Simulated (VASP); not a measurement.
# HgTe (P1) in VASP: single point with PBEsol

Aim: the single point of HgTe with PBEsol.

All numbers are computed with VASP 6.6.1; they aren't measurements. Logs are shortened: lines on timing, memory, paths and dates and some standing lists are left out, and cuts for length are marked.

### 1 The cell of the first run

The typed cell holds 2 atoms: a = 4.497 Å, b = 4.497 Å, c = 4.497 Å, α = 60.00°, β = 60.00°, γ = 60.00°.

### 2 Single point, PBEsol (atoms moved at random)

Contents of INCAR:

```
SYSTEM = HgTe
PREC = Accurate ; ENCUT = 520
EDIFF = 1E-6 ; ISMEAR = 0
SIGMA = 0.05 ; LREAL = .FALSE.
LASPH = .TRUE. ; NELM = 60
ALGO = Normal ; ISIF = 2
LWAVE = .FALSE. ; LCHARG = .FALSE.
GGA = PS ; NBANDS = 16
```

Contents of KPOINTS:

```
regular mesh
0
G
  7 7 7
  0 0 0
```

Contents of POSCAR:

```
HgTe
1.0
    0.0000000000      3.1800000000      3.1800000000
    3.1800000000      0.0000000000      3.1800000000
    3.1800000000      3.1800000000      0.0000000000
Hg Te
1 1
Direct
    0.0024080000      0.0343410000     -0.0009480000
    0.5413730000      0.4832000000      0.5117430000
```

Potentials or basis: VASP PAW PBE potentials, release 64 (Hg, Te).

On the command line:

```
cat potpaw_PBE.64/Hg/POTCAR potpaw_PBE.64/Te/POTCAR > POTCAR
mpirun -np 1 vasp_std > vasp.out
```

OUTCAR:

```text
SYSTEM = HgTe
   PREC = Accurate
   ENCUT = 520
   EDIFF = 1E-6
   ISMEAR = 0
   LREAL = .FALSE.
   LASPH = .TRUE.
   NELM = 60
   ISIF = 2
   GGA = PS

 ion  position               nearest neighbor table
   1  0.002  0.034  0.999-   2 3.02   2 3.06   2 3.15   2 3.23   2 3.31   2 3.35
   2  0.541  0.483  0.512-   1 3.02   1 3.06   1 3.15   1 3.23   1 3.31   1 3.35

  LATTYP: Found a face centered cubic cell.
 ALAT       =     6.3600000000

  Lattice vectors:

 A1 = (   0.0000000000,   3.1800000000,   3.1800000000)
 A2 = (   3.1800000000,   0.0000000000,   3.1800000000)
 A3 = (   3.1800000000,   3.1800000000,   0.0000000000)

Analysis of symmetry for initial positions (statically):
=====================================================================
 Subroutine PRICEL returns:
 Original cell was already a primitive cell.

 Routine SETGRP: Setting up the symmetry group for a
 face centered cubic supercell.

 Subroutine GETGRP returns: Found  1 space group operations
 (whereof  1 operations were pure point group operations)
 out of a pool of 48 trial point group operations.

The static configuration has the point symmetry C_1 .

Analysis of symmetry for dynamics (positions and initial velocities):
=====================================================================
 Subroutine PRICEL returns:
 Original cell was already a primitive cell.

 Routine SETGRP: Setting up the symmetry group for a
 face centered cubic supercell.

 Subroutine GETGRP returns: Found  1 space group operations
 (whereof  1 operations were pure point group operations)
 out of a pool of 48 trial point group operations.

The dynamic configuration has the point symmetry C_1 .

 Subroutine INISYM returns: Found  1 space group operations
 (whereof  1 operations are pure point group operations),
 and found     1 'primitive' translations

----------------------------------------------------------------------------------------

                                     Primitive cell

  volume of cell :      64.3149

  direct lattice vectors                    reciprocal lattice vectors
     0.000000000  3.180000000  3.180000000    -0.157232704  0.157232704  0.157232704
     3.180000000  0.000000000  3.180000000     0.157232704 -0.157232704  0.157232704
     3.180000000  3.180000000  0.000000000     0.157232704  0.157232704 -0.157232704

  length of vectors
     4.497199128  4.497199128  4.497199128     0.272335033  0.272335033  0.272335033

  position of ions in fractional coordinates (direct lattice)
     0.002408000  0.034341000  0.999052000
     0.541373000  0.483200000  0.511743000

  ion indices of the primitive-cell ions
   primitive index   ion index
                 1           1
                 2           2

----------------------------------------------------------------------------------------

 KPOINTS: regular mesh

Automatic generation of k-mesh.
 Grid dimensions read from file:
 generate k-points for:    7    7    7

 Generating k-lattice:

  Cartesian coordinates                     Fractional coordinates (reciprocal lattice)
    -0.022461815  0.022461815  0.022461815     0.142857143  0.000000000  0.000000000
     0.022461815 -0.022461815  0.022461815     0.000000000  0.142857143  0.000000000
     0.022461815  0.022461815 -0.022461815     0.000000000  0.000000000  0.142857143

  Length of vectors
     0.038905005  0.038905005  0.038905005

  Shift w.r.t. Gamma in fractional coordinates (k-lattice)
     0.000000000  0.000000000  0.000000000

 Subroutine IBZKPT returns following result:
 ===========================================

 Found    172 irreducible k-points:

 Following reciprocal coordinates:
            Coordinates               Weight
  0.000000  0.000000  0.000000      1.000000
  0.142857  0.000000  0.000000      2.000000
  0.000000  0.142857  0.000000      2.000000
  0.000000  0.000000  0.142857      2.000000
  0.142857  0.142857  0.142857      2.000000
  0.285714  0.000000  0.000000      2.000000
[... 16 lines left out ...]
  0.142857 -0.142857 -0.142857      2.000000
  0.285714  0.285714  0.142857      2.000000
 [... further k-points ...]
   k-points           NKPTS =    172   k-points in BZ     NKDIM =    172   number of bands    NBANDS=     16
   number of dos      NEDOS =    301   number of ions     NIONS =      2
   total plane-waves  NPLWV =  46656
   dimension x,y,z NGX =    36 NGY =   36 NGZ =   36
   dimension x,y,z NGXF=    72 NGYF=   72 NGZF=   72
   ions per type =               1   1
   NGX,Y,Z   is equivalent  to a cutoff of  13.31, 13.31, 13.31 a.u.
   NGXF,Y,Z  is equivalent  to a cutoff of  26.62, 26.62, 26.62 a.u.
 SYSTEM =  HgTe
   PREC   = accura    normal or accurate (medium, high low for compatibility)
   ISTART =      0    job   : 0-new  1-cont  2-samecut
   ICHARG =      2    charge: 1-file 2-atom 10-const
   ISPIN  =      1    spin polarized calculation?
   LNONCOLLINEAR =      F non collinear calculations
   LSORBIT =      F    spin-orbit coupling
   LASPH  =      T    aspherical Exc in radial PAW
   ENCUT  =  520.0 eV  38.22 Ry    6.18 a.u.   8.36  8.36  8.36*2*pi/ulx,y,z
   NELM   =     60;   NELMIN=  2; NELMDL= -5     # of ELM steps
   EDIFF  = 0.1E-05   stopping-criterion for ELM
   LREAL  =      F    real-space projection
   EDIFFG = 0.1E-04   stopping-criterion for IOM
   NSW    =      0    number of steps for IOM
   IBRION =     -1    ionic relax: 0-MD 1-quasi-New 2-CG
   NFREE  =      0    steps in history (QN), initial steepest desc. (CG)
   ISIF   =      2    stress and relaxation
   ISYM   =      2    0-nonsym 1-usesym 2-fastsym
   POTIM  = 0.5000    time-step for ionic-motion
   TEBEG  =    0.0;   TEEND  =   0.0 temperature during run
   PSTRESS=    0.0 pullay stress
   NELECT =      18.0000    total number of electrons
   NUPDOWN=      -1.0000    fix difference up-down
   EMIN   =  10.00;   EMAX   =-10.00  energy-range for DOS
   EFERMI =   0.00;   METHOD = LEGACY
   ISMEAR =     0;   SIGMA  =   0.05  broadening in eV -4-tet -1-fermi 0-gaus
   EFERMI_NEDOS =   21; number of points for ismear=-14 and -15
   IALGO  =     38    algorithm
   IMIX   =      4    mixing-type and parameters
     AMIX     =   0.40;   BMIX     =  1.00
     AMIX_MAG =   1.60;   BMIX_MAG =  1.00
  volume/ion in A,a.u.               =      32.16       217.01
  Fermi-wavevector in a.u.,A,eV,Ry     =   1.070850  2.023613 15.602062  1.146719
  Thomas-Fermi vector in A             =   2.206572
   LORBIT       =      0    0 simple, 1 ext, 2 COOP (PROOUT), +10 PAW based schemes
   GGA     = PS    functional components
   LHFCALC =     F    Hartree Fock is set to
   AEXX    =    0.0000 exact exchange contribution
   IVDW    =     0    specifies the selected vdW correction
   LEPSILON=     F    determine dielectric tensor
   LRPA    =     F    only Hartree local field effects (RPA)
 non-spin polarized calculation
 Gauss-broadening in eV      SIGMA  =   0.05
  energy-cutoff  :      520.00
  volume of cell :       64.31
 maximum number of plane-waves:      1759
 NGX is ok and might be reduce to    36
   NGX = 17   NGY = 17   NGZ = 17

 number of electron      18.0000000 magnetization

 Free energy of the ion-electron system (eV)
  ---------------------------------------------------
  ext. energy  EPLUGINS =         0.00000000
  ---------------------------------------------------
  free energy    TOTEN  =        -3.97213207 eV

  energy without entropy =       -3.97068018  energy(sigma->0) =       -3.97140613

 E-fermi :   2.9546     XC(G=0):  -9.4536

 val. band max:        2.9521557006   @ k =   0.1429   0.0000  -0.1429
 cond. band min:       2.9729673278   @ k =   0.4286   0.4286   0.4286
 fundamental gap:      0.0208116273
 Fermi energy:         2.9546046176

 k-point     1 :       0.0000    0.0000    0.0000
  band No.  band energies     occupation
      1      -8.3748      2.00000
      2      -3.3732      2.00000
      3      -3.3400      2.00000
      4      -3.2955      2.00000
      5      -3.2894      2.00000
      6      -3.2799      2.00000
[... 8 lines left out ...]
     15      10.8386      0.00000
     16      10.9250      0.00000

 k-point     2 :       0.1429    0.0000    0.0000
  band No.  band energies     occupation
      1      -8.2414      2.00000
      2      -3.4152      2.00000
      3      -3.3891      2.00000
      4      -3.3001      2.00000
      5      -3.2694      2.00000
      6      -3.2633      2.00000
[... 8 lines left out ...]
     15      10.9220      0.00000
     16      11.0448      0.00000

 k-point     3 :       0.0000    0.1429    0.0000
  band No.  band energies     occupation
      1      -8.2419      2.00000
      2      -3.4168      2.00000
      3      -3.3882      2.00000
      4      -3.3048      2.00000
      5      -3.2676      2.00000
      6      -3.2620      2.00000
[... 8 lines left out ...]
     15      10.9333      0.00000
     16      11.0140      0.00000

 k-point     4 :       0.0000    0.0000    0.1429
  band No.  band energies     occupation
      1      -8.2408      2.00000
      2      -3.4190      2.00000
      3      -3.3812      2.00000
      4      -3.2968      2.00000
      5      -3.2738      2.00000
      6      -3.2637      2.00000
[... 8 lines left out ...]
     15      10.9602      0.00000
     16      11.0424      0.00000
[... 324 lines left out ...]
 k-point    22 :       0.1429    0.2857    0.0000
  band No.  band energies     occupation
      1      -7.9530      2.00000
      2      -3.5041      2.00000
      3      -3.4089      2.00000
      4      -3.3398      2.00000
      5      -3.2253      2.00000
      6      -3.2081      2.00000
[... 8 lines left out ...]
     15      12.2749      0.00000
     16      12.6706      0.00000

 k-point    23 :       0.1429   -0.1429   -0.1429
  band No.  band energies     occupation
      1      -7.9511      2.00000
      2      -3.5240      2.00000
      3      -3.4030      2.00000
      4      -3.3188      2.00000
      5      -3.2337      2.00000
      6      -3.2084      2.00000
[... 8 lines left out ...]
     15      12.2855      0.00000
     16      12.6992      0.00000

 k-point    24 :       0.2857    0.2857    0.1429
  band No.  band energies     occupation
      1      -7.9513      2.00000
      2      -3.5018      2.00000
      3      -3.4182      2.00000
      4      -3.3175      2.00000
      5      -3.2328      2.00000
      6      -3.2077      2.00000
[... 8 lines left out ...]
     15      12.2865      0.00000
     16      12.6764      0.00000

 [... further k-points ...]

------------------------ aborting loop because EDIFF is reached ----------------------------------------

  FORCE on cell =-STRESS in cart. coord.  units (eV):
  Direction    XX          YY          ZZ          XY          YZ          ZX
  --------------------------------------------------------------------------------------
  -------------------------------------------------------------------------------------
  Total       -2.3934070     -2.2592142     -2.5378963      0.0191427      0.0067737     -0.0052293
  in kB      -59.6232687    -56.2803304    -63.2227091      0.4768723      0.1687420     -0.1302688
  external PRESSURE =     -59.7087694 kB  Pullay stress =       0.0000000 kB

 VOLUME and BASIS-vectors are now :
 -----------------------------------------------------------------------------
  energy-cutoff  :      520.00
  volume of cell :       64.31
      direct lattice vectors                 reciprocal lattice vectors
     0.000000000  3.180000000  3.180000000    -0.157232704  0.157232704  0.157232704
     3.180000000  0.000000000  3.180000000     0.157232704 -0.157232704  0.157232704
     3.180000000  3.180000000  0.000000000     0.157232704  0.157232704 -0.157232704

 POSITION                                       TOTAL-FORCE (eV/Angst)
 -----------------------------------------------------------------------------------
      3.28619      3.18464      0.11686        -0.052573      0.088534     -0.012563
      3.16392      3.34891      3.25814         0.052573     -0.088534      0.012563
 -----------------------------------------------------------------------------------
    total drift:                                0.000020     -0.000098      0.000039

  FREE ENERGIE OF THE ION-ELECTRON SYSTEM (eV)
  ---------------------------------------------------
  free  energy   TOTEN  =        -3.9721320667 eV

  energy  without entropy=       -3.9706801848  energy(sigma->0) =       -3.97140613
```

It took 2.6 min on 1 thread of AMD EPYC 7R13 (Zen 3), shared host; peak memory 0.31 GiB.

What came out:

```yaml
Free_energy: -3.9721 eV
Pressure: -6.0 GPa
Largest_force: 0.104 eV/Å
Band_gap_on_the_k_mesh: zero (band 9 reaches 3.10 eV, above the bottom of band 10 at 1.31 eV)
```

Forces on the atoms (eV/Å):
```
Hg  -0.053  0.089 -0.013
Te   0.053 -0.089  0.013
```

Caveat: the cell differs from its parent crystal (atoms moved at random); the PAW data sets were made with another functional, which shifts forces and pressure a little; spin-orbit coupling is left out, which moves the levels of the heavy elements.
